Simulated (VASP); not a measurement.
# H11C20O: single point with PBEsol

The system is H11C20O, a slab with vacuum.

```
CELL_PARAMETERS angstrom
5.04874 0.00000 0.00000
0.00000 5.04874 0.00000
0.00000 0.00000 17.83556
ATOMIC_POSITIONS crystal
H 0.42779 0.00000 0.05607
H 0.07221 0.00000 0.05607
H 0.92779 0.00000 0.05607
H 0.57221 0.00000 0.05607
H 0.42779 0.50000 0.05607
H 0.07221 0.50000 0.05607
H 0.92779 0.50000 0.05607
H 0.57221 0.50000 0.05607
H 0.25156 0.49388 0.34448
H 0.74877 0.49349 0.34478
H 0.06658 0.98200 0.37723
C 0.25000 0.00000 0.09165
C 0.75000 0.00000 0.09165
C 0.25000 0.50000 0.09165
C 0.75000 0.50000 0.09165
C 0.25000 0.25000 0.14169
C 0.75000 0.25000 0.14169
C 0.25000 0.75000 0.14169
C 0.75000 0.75000 0.14169
C 0.00024 0.25196 0.18758
C 0.49952 0.25123 0.18782
C 0.00003 0.75006 0.19526
C 0.50008 0.74967 0.19551
C 0.00018 0.01524 0.24191
C 0.50073 0.01428 0.24290
C 0.00080 0.48467 0.24216
C 0.49942 0.48407 0.24217
C 0.24973 0.08933 0.28828
C 0.75105 0.09584 0.28314
C 0.25016 0.41256 0.28724
C 0.75022 0.41136 0.28748
O 0.25133 0.97803 0.36045
```

| Property | Result |
| --- | --- |
| Program | VASP 6.6.1 |
| Task | single point |
| Functional | PBEsol |
| Potentials or basis | VASP PAW PBE potentials, release 64 (H, C, O) |
| Cutoff | 520 eV |
| k mesh | 3 × 3 × 1 |
| Occupations | gaussian, width 0.05 eV |
| Spin | collinear spin, ferromagnetic start |
| Dipole correction | no |
| Further INCAR settings | LREAL = Auto; ALGO = Normal; EDIFF = 1e-07; NBANDS = 74 |

| Item | Value |
| --- | --- |
| Largest force | 8.862 eV/Å |
| Band gap on the k mesh | 0.45 eV |
| Net moment | 1.00 μB per cell |
| Site moments | H +0.00, -0.00, +0.01 (each value once); C +0.00, +0.01, -0.00, +0.03, +0.40 (each value once); O +0.01 μB |
| Valence electrons inside the program's atomic spheres | H 0.84, 0.68, 0.73 (each value once); C 2.67, 2.59, 2.50, 2.63, 2.62, 2.48, 2.56, 2.55, 2.46, 2.45 (each value once); O 5.15 |

Forces in eV/Å, atoms in the order of the input:
```
H   -8.855 -0.038  0.029
H    8.857 -0.040  0.031
H   -8.862 -0.043  0.026
H    8.861 -0.038  0.029
H   -8.836  0.034  0.022
H    8.841  0.034  0.025
H   -8.854  0.036  0.026
H    8.852  0.044  0.017
H    0.001  0.011  0.024
H   -0.001  0.013  0.025
H   -0.116 -0.012  0.073
C    0.008 -0.145  1.193
C   -0.001 -0.149  1.186
C    0.022  0.166  1.221
C   -0.032  0.144  1.205
C    0.034 -0.084 -3.035
C   -0.050 -0.020 -3.000
C    0.024  0.061  0.431
C   -0.011  0.033  0.431
C    0.003  0.000 -0.023
C    0.000 -0.003 -0.013
C    0.003  0.002  0.010
C   -0.001 -0.001  0.011
C    0.020 -0.043  0.000
C   -0.022 -0.041 -0.004
C   -0.004  0.039  0.006
C    0.002  0.043  0.002
C    0.036  0.069 -0.165
C   -0.005 -0.006  0.051
C   -0.003  0.007  0.025
C    0.003 -0.001  0.021
O    0.088 -0.070  0.120
```

Levels at points of the mesh, in eV from the valence-band top:
Spin up:
| k point | band 47 | band 48 | band 49 | band 50 | band 51 | band 52 |
| --- | --- | --- | --- | --- | --- | --- |
| (0.00, 0.00, 0.00) | -1.01 | -0.51 | -0.05 | 2.16 | 2.91 | 3.82 |
Spin down:
| k point | band 44 | band 45 | band 46 | band 47 | band 48 | band 49 | band 50 | band 51 | band 52 | band 53 |
| --- | --- | --- | --- | --- | --- | --- | --- | --- | --- | --- |
| (0.00, 0.00, 0.00) | -2.60 | -2.47 | -2.05 | -0.51 | -0.03 | 0.48 | 2.16 | 3.00 | 3.85 | 3.89 |

Run time: 17 min on 1 thread of Intel(R) Xeon(R) Platinum 8259CL CPU @ 2.50GHz (Skylake/Cascade Lake), with other jobs on the host, peak memory 0.78 GiB.

Caveat: there is no dipole correction, which matters where the two faces differ; the PAW data sets were made with another functional, which shifts forces and pressure a little.
